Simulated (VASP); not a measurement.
Crystal: TaTe.

```
Ta Te
1.0
     3.61695    0.00000    0.00000
     0.00000    3.61695    0.00000
     0.00000    0.00000    3.61695
Ta Te
1 1
Direct
  0.00000 0.00000 0.00000
  0.50000 0.50000 0.50000
```

- Program: VASP 6.6.1
- Task: relaxation of cell and atoms
- Functional: PBEsol
- Dispersion: D4
- Potentials or basis: VASP PAW PBE potentials, release 64 (Ta_pv, Te)
- Cutoff: 500 eV
- k mesh: 7 × 7 × 7
- Occupations: fermi-dirac, width 0.05 eV
- Spin: no spin polarisation

At the start: pressure -22.0 GPa; volume 23.66 Å³/atom.

Q: Where does the relaxation end?

A: Over 5 steps the energy falls by 395.2 meV/atom and the volume is 19.00 Å³/atom (-19.7 %); space group Pm-3m (No. 221, to 0.05 Å).

The path:
```tsv
step	energy change (eV)	largest force (eV/Å)	pressure (GPa)	volume (Å³)
1	0.0000	0.0000	-22.04	47.32
2	1.4006	0.0000	94.96	28.35
3	-0.7847	0.0000	-2.75	38.66
4	-0.7897	0.0000	-0.96	38.23
5	-0.7905	0.0000	0.01	38.00
```

Final structure:
```
Ta Te
1.0
     3.36207    0.00000    0.00000
     0.00000    3.36207    0.00000
     0.00000    0.00000    3.36207
Ta Te
1 1
Direct
  0.00000 0.00000 0.00000
  0.50000 0.50000 0.50000
```

Caveat: the volume moved by over 15 % at a fixed basis, so the end points are rough; the PAW data sets were made with another functional, which shifts forces and pressure a little; pairwise dispersion overbinds metals, which lowers pressure and volume.

Timing: the PBEsol+D4 cell relaxation behind this (2 atoms in its input) took 32 s (wall time) on one MPI rank of AMD EPYC 9R14 (Zen 4). Command: `mpirun -np 1 vasp_std > vasp.out`. The host was shared with other jobs, which can slow a run.
